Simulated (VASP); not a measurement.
# SnO in VASP: single point with PBE+D3(BJ)

Aim: the single point of SnO with PBE+D3(BJ).

All numbers are computed with VASP 6.6.1; they aren't measurements. Logs are shortened: lines on timing, memory, paths and dates and some standing lists are left out, and cuts for length are marked.

## Step 1: The cell of the first run

The cell holds a slab with vacuum, 8 atoms: a = 3.820 Å, b = 3.820 Å, c = 22.226 Å, α = 90.00°, β = 90.00°, γ = 90.00°.

## Step 2: Single point, PBE+D3(BJ)

INCAR reads:

```
SYSTEM = SnO
  PREC = Accurate
  ENCUT = 1000
  EDIFF = 1E-6
  ISMEAR = 0
  SIGMA = 0.05
  LREAL = .FALSE.
  LASPH = .TRUE.
  NELM = 120
  ALGO = Normal
  ISIF = 2
  LWAVE = .FALSE.
  LCHARG = .FALSE.
  LDIPOL = .TRUE.
  IDIPOL = 3
  DIPOL = 0.5 0.5 0.415
  GGA = PE
  IVDW = 12
  NBANDS = 50
  GGA_COMPAT = .FALSE.
  NELMDL = -8
```

KPOINTS reads:

```
Automatic mesh
0
G
  7 7 1
  0 0 0
```

POSCAR reads:

```
SnO
1.0
    3.8201526160      0.0002954389      0.0000000000
   -0.0003145156      3.8201526145      0.0000000000
    0.0000000000      0.0000000000     22.2260756252
Sn O
4 4
Direct
    0.9999453016      0.9999453016      0.2024648920
    0.4999453016      0.4999453016      0.3087831576
    0.4999453016      0.4999453016      0.5202464892
   -0.0000546984     -0.0000546984      0.6265647548
    0.9999461184      0.4999461184      0.2556240248
    0.4999461184      0.9999461184      0.2556240248
    0.4999461184     -0.0000538816      0.5734056220
   -0.0000538816      0.4999461184      0.5734056220
```

Potentials or basis: VASP PAW PBE potentials, release 64 (Sn_d, O_h).

Launch:

```
cat potpaw_PBE.64/Sn_d/POTCAR potpaw_PBE.64/O_h/POTCAR > POTCAR
mpirun -np 1 vasp_std > vasp.out
```

OUTCAR:

```text
SYSTEM = SnO
   PREC = Accurate
   ENCUT = 1000
   EDIFF = 1E-6
   ISMEAR = 0
   LREAL = .FALSE.
   LASPH = .TRUE.
   NELM = 120
   ISIF = 2
   GGA = PE
   IVDW = 12
   NELMDL = -8
 IVDW          = 12

 ion  position               nearest neighbor table
   1  1.000  1.000  0.202-   6 2.25   5 2.25   6 2.25   5 2.25   2 3.59   2 3.59   2 3.59   2 3.59

   2  0.500  0.500  0.309-   5 2.25   6 2.25   5 2.25   6 2.25   1 3.59   1 3.59   1 3.59   1 3.59

   3  0.500  0.500  0.520-   8 2.25   7 2.25   8 2.25   7 2.25   4 3.59   4 3.59   4 3.59   4 3.59

   4  1.000  1.000  0.627-   7 2.25   8 2.25   7 2.25   8 2.25   3 3.59   3 3.59   3 3.59   3 3.59

   5  1.000  0.500  0.256-   2 2.25   1 2.25   2 2.25   1 2.25
   6  0.500  1.000  0.256-   1 2.25   2 2.25   1 2.25   2 2.25
   7  0.500  1.000  0.573-   4 2.25   3 2.25   4 2.25   3 2.25
   8  1.000  0.500  0.573-   3 2.25   4 2.25   3 2.25   4 2.25

  LATTYP: Found a simple tetragonal cell.
 ALAT       =     3.8201526274
 C/A-ratio  =     5.8181119429

  Lattice vectors:

 A1 = (   3.8201526160,   0.0002954389,   0.0000000000)
 A2 = (  -0.0003145156,   3.8201526145,   0.0000000000)
 A3 = (   0.0000000000,   0.0000000000,  22.2260756252)

Analysis of symmetry for initial positions (statically):
=====================================================================
 Subroutine PRICEL returns:
 Original cell was already a primitive cell.

 Routine SETGRP: Setting up the symmetry group for a
 simple tetragonal supercell.

 Subroutine GETGRP returns: Found 16 space group operations
 (whereof  2 operations were pure point group operations)
 out of a pool of 16 trial point group operations.

The static configuration has the point symmetry C_1h.
 The point group associated with its full space group is D_4h.

Analysis of symmetry for dynamics (positions and initial velocities):
=====================================================================
 Subroutine PRICEL returns:
 Original cell was already a primitive cell.

 Routine SETGRP: Setting up the symmetry group for a
 simple tetragonal supercell.

 Subroutine GETGRP returns: Found 16 space group operations
 (whereof  2 operations were pure point group operations)
 out of a pool of 16 trial point group operations.

The dynamic configuration has the point symmetry C_1h.
 The point group associated with its full space group is D_4h.

 Subroutine INISYM returns: Found 16 space group operations
 (whereof  2 operations are pure point group operations),
 and found     1 'primitive' translations

----------------------------------------------------------------------------------------

                                     Primitive cell

  volume of cell :     324.3577

  direct lattice vectors                    reciprocal lattice vectors
     3.820152616  0.000295439  0.000000000     0.261769645  0.000021552  0.000000000
    -0.000314516  3.820152614  0.000000000    -0.000020244  0.261769645  0.000000000
     0.000000000  0.000000000 22.226075625     0.000000000  0.000000000  0.044992198

  length of vectors
     3.820152627  3.820152627 22.226075625     0.261769646  0.261769646  0.044992198

  position of ions in fractional coordinates (direct lattice)
     0.999945302  0.999945302  0.202464892
     0.499945302  0.499945302  0.308783158
     0.499945302  0.499945302  0.520246489
     0.999945302  0.999945302  0.626564755
     0.999946118  0.499946118  0.255624025
     0.499946118  0.999946118  0.255624025
     0.499946118  0.999946118  0.573405622
     0.999946118  0.499946118  0.573405622

  ion indices of the primitive-cell ions
   primitive index   ion index
                 1           1
                 2           2
                 3           3
                 4           4
                 5           5
                 6           6
                 7           7
                 8           8

----------------------------------------------------------------------------------------

 KPOINTS: Automatic mesh

Automatic generation of k-mesh.
 Grid dimensions read from file:
 generate k-points for:    7    7    1

 Generating k-lattice:

  Cartesian coordinates                     Fractional coordinates (reciprocal lattice)
     0.037395664  0.000003079  0.000000000     0.142857143 -0.000000000  0.000000000
    -0.000002892  0.037395664  0.000000000     0.000000000  0.142857143  0.000000000
     0.000000000  0.000000000  0.044992198     0.000000000  0.000000000  1.000000000

  Length of vectors
     0.037395664  0.037395664  0.044992198

  Shift w.r.t. Gamma in fractional coordinates (k-lattice)
     0.000000000  0.000000000  0.000000000

 Subroutine IBZKPT returns following result:
 ===========================================

 Found     10 irreducible k-points:

 Following reciprocal coordinates:
            Coordinates               Weight
  0.000000  0.000000  0.000000      1.000000
  0.142857  0.000000  0.000000      4.000000
  0.285714  0.000000  0.000000      4.000000
  0.428571  0.000000  0.000000      4.000000
  0.142857  0.142857  0.000000      4.000000
  0.285714  0.142857  0.000000      8.000000
  0.428571  0.142857  0.000000      8.000000
  0.285714  0.285714  0.000000      4.000000
  0.428571  0.285714  0.000000      8.000000
  0.428571  0.428571  0.000000      4.000000
   k-points           NKPTS =     10   k-points in BZ     NKDIM =     10   number of bands    NBANDS=     50
   number of dos      NEDOS =    301   number of ions     NIONS =      8
   total plane-waves  NPLWV = 384000
   dimension x,y,z NGX =    40 NGY =   40 NGZ =  240
   dimension x,y,z NGXF=    80 NGYF=   80 NGZF=  480
   ions per type =               4   4
   NGX,Y,Z   is equivalent  to a cutoff of  17.41, 17.41, 17.95 a.u.
   NGXF,Y,Z  is equivalent  to a cutoff of  34.81, 34.81, 35.90 a.u.
 SYSTEM =  SnO
   PREC   = accura    normal or accurate (medium, high low for compatibility)
   ISTART =      0    job   : 0-new  1-cont  2-samecut
   ICHARG =      2    charge: 1-file 2-atom 10-const
   ISPIN  =      1    spin polarized calculation?
   LNONCOLLINEAR =      F non collinear calculations
   LSORBIT =      F    spin-orbit coupling
   LASPH  =      T    aspherical Exc in radial PAW
   ENCUT  = 1000.0 eV  73.50 Ry    8.57 a.u.   9.85  9.85 57.31*2*pi/ulx,y,z
   NELM   =    120;   NELMIN=  2; NELMDL= -8     # of ELM steps
   EDIFF  = 0.1E-05   stopping-criterion for ELM
   LREAL  =      F    real-space projection
   EDIFFG = 0.1E-04   stopping-criterion for IOM
   NSW    =      0    number of steps for IOM
   IBRION =     -1    ionic relax: 0-MD 1-quasi-New 2-CG
   NFREE  =      0    steps in history (QN), initial steepest desc. (CG)
   ISIF   =      2    stress and relaxation
   ISYM   =      2    0-nonsym 1-usesym 2-fastsym
   POTIM  = 0.5000    time-step for ionic-motion
   TEBEG  =    0.0;   TEEND  =   0.0 temperature during run
   PSTRESS=    0.0 pullay stress
   NELECT =      80.0000    total number of electrons
   NUPDOWN=      -1.0000    fix difference up-down
   EMIN   =  10.00;   EMAX   =-10.00  energy-range for DOS
   EFERMI =   0.00;   METHOD = LEGACY
   ISMEAR =     0;   SIGMA  =   0.05  broadening in eV -4-tet -1-fermi 0-gaus
   EFERMI_NEDOS =   21; number of points for ismear=-14 and -15
   IALGO  =     38    algorithm
   IMIX   =      4    mixing-type and parameters
     AMIX     =   0.40;   BMIX     =  1.00
     AMIX_MAG =   1.60;   BMIX_MAG =  1.00
  volume/ion in A,a.u.               =      40.54       273.61
  Fermi-wavevector in a.u.,A,eV,Ry     =   1.026668  1.940121 14.341187  1.054047
  Thomas-Fermi vector in A             =   2.160573
   LORBIT       =      0    0 simple, 1 ext, 2 COOP (PROOUT), +10 PAW based schemes
   GGA     = PE    functional components
   LHFCALC =     F    Hartree Fock is set to
   AEXX    =    0.0000 exact exchange contribution
   IVDW    =    12    specifies the selected vdW correction
   LEPSILON=     F    determine dielectric tensor
   LRPA    =     F    only Hartree local field effects (RPA)
 non-spin polarized calculation
 Gauss-broadening in eV      SIGMA  =   0.05
  energy-cutoff  :     1000.00
  volume of cell :      324.36
 maximum number of plane-waves:     23352
 NGX is ok and might be reduce to    40

 dipolmoment           0.000000      0.000000     -0.000014 electrons x Angstroem

 number of electron      79.9999988 magnetization

 dipolmoment           0.000000      0.000000      0.000000 electrons x Angstroem

 Free energy of the ion-electron system (eV)
  ---------------------------------------------------
  ext. energy  EPLUGINS =         0.00000000
  ---------------------------------------------------
  free energy    TOTEN  =       -45.18583485 eV

  energy without entropy =      -45.18583485  energy(sigma->0) =      -45.18583485

 E-fermi :   0.0356     XC(G=0):  -5.3655

 val. band max:       -0.1969633878   @ k =   0.1429   0.1429   0.0000
 cond. band min:       2.4342274211   @ k =   0.0000   0.0000   0.0000
 fundamental gap:      2.6311908089
 Fermi energy:         0.0356065779

 k-point     1 :       0.0000    0.0000    0.0000
  band No.  band energies     occupation
      1     -20.9510      2.00000
      2     -20.9510      2.00000
      3     -20.5904      2.00000
      4     -20.5904      2.00000
      5     -20.5526      2.00000
      6     -20.5526      2.00000
[... 42 lines left out ...]
     49       5.2952      0.00000
     50       5.3436      0.00000

 k-point     2 :       0.1429    0.0000    0.0000
  band No.  band energies     occupation
      1     -20.9421      2.00000
      2     -20.9420      2.00000
      3     -20.5911      2.00000
      4     -20.5910      2.00000
      5     -20.5544      2.00000
      6     -20.5543      2.00000
[... 416 lines left out ...]
 k-point    10 :       0.4286    0.4286    0.0000
  band No.  band energies     occupation
      1     -20.8918      2.00000
      2     -20.8917      2.00000
      3     -20.8779      2.00000
      4     -20.8778      2.00000
      5     -20.5573      2.00000
      6     -20.5572      2.00000
[... 42 lines left out ...]
     49       6.1291      0.00000
     50       6.1734      0.00000

------------------------ aborting loop because EDIFF is reached ----------------------------------------

 vacuum level on the upper side and lower side of the slab       (xc-potential included)        -0.175        -0.175

 Edisp (eV)   -1.20097

 E8    (eV) :    -0.5307

  FORCE on cell =-STRESS in cart. coord.  units (eV):
  Direction    XX          YY          ZZ          XY          YZ          ZX
  --------------------------------------------------------------------------------------
  -------------------------------------------------------------------------------------
  Total       0.24916     0.24916     0.22985    -0.00000    -0.00000    -0.00000
  in kB       1.23071     1.23071     1.13535    -0.00001    -0.00000    -0.00000
  external pressure =        1.20 kB  Pullay stress =        0.00 kB

 VOLUME and BASIS-vectors are now :
 -----------------------------------------------------------------------------
  energy-cutoff  :     1000.00
  volume of cell :      324.36
      direct lattice vectors                 reciprocal lattice vectors
     3.820152616  0.000295439  0.000000000     0.261769645  0.000021552  0.000000000
    -0.000314516  3.820152614  0.000000000    -0.000020244  0.261769645  0.000000000
     0.000000000  0.000000000 22.226075625     0.000000000  0.000000000  0.044992198

 POSITION                                       TOTAL-FORCE (eV/Angst)
 -----------------------------------------------------------------------------------
      3.81963      3.82024      4.50000         0.000000      0.000000     -0.080200
      1.90971      1.91002      6.86304         0.000000     -0.000000      0.107760
      1.90971      1.91002     11.56304         0.000000      0.000000     -0.107760
      3.81963      3.82024     13.92608         0.000000      0.000000      0.080200
      3.81979      1.91017      5.68152         0.000000     -0.000000     -0.000342
      1.90956      3.82009      5.68152         0.000000     -0.000000     -0.000342
      1.90956      3.82009     12.74456        -0.000000      0.000000      0.000342
      3.81979      1.91017     12.74456        -0.000000      0.000000      0.000342
 -----------------------------------------------------------------------------------
    total drift:                               -0.024048     -0.024052      0.000020

  FREE ENERGIE OF THE ION-ELECTRON SYSTEM (eV)
  ---------------------------------------------------
  free  energy   TOTEN  =       -46.3868069995 eV

  energy  without entropy=      -46.3868069995  energy(sigma->0) =      -46.38680700

 vacuum level on the upper side and lower side of the slab         4.875         4.875
```

It took 8.1 min on 1 thread of Intel Xeon 6975P-C (Granite Rapids), shared host; peak memory 0.91 GiB.

What came out:

* Free energy: -46.3868 eV
* Largest force: 0.108 eV/Å
* Band gap on the k mesh: 2.63 eV (least direct gap 2.66 eV)
* Dispersion energy per atom: -0.150 eV

Forces in eV/Å, atoms in the order of the input:
```
Sn   0.000  0.000 -0.080
Sn   0.000  0.000  0.108
Sn   0.000  0.000 -0.108
Sn   0.000  0.000  0.080
O    0.000  0.000  0.000
O    0.000  0.000  0.000
O    0.000  0.000  0.000
O    0.000  0.000  0.000
```

Levels at points of the mesh, in eV from the valence-band top:
```tsv
k point	band 38	band 39	band 40	band 41	band 42	band 43
(0.00, 0.00, 0.00)	-1.85	-0.42	-0.03	2.63	2.96	2.97
```

Caveat: spin-orbit coupling is left out, which moves the levels of the heavy elements.
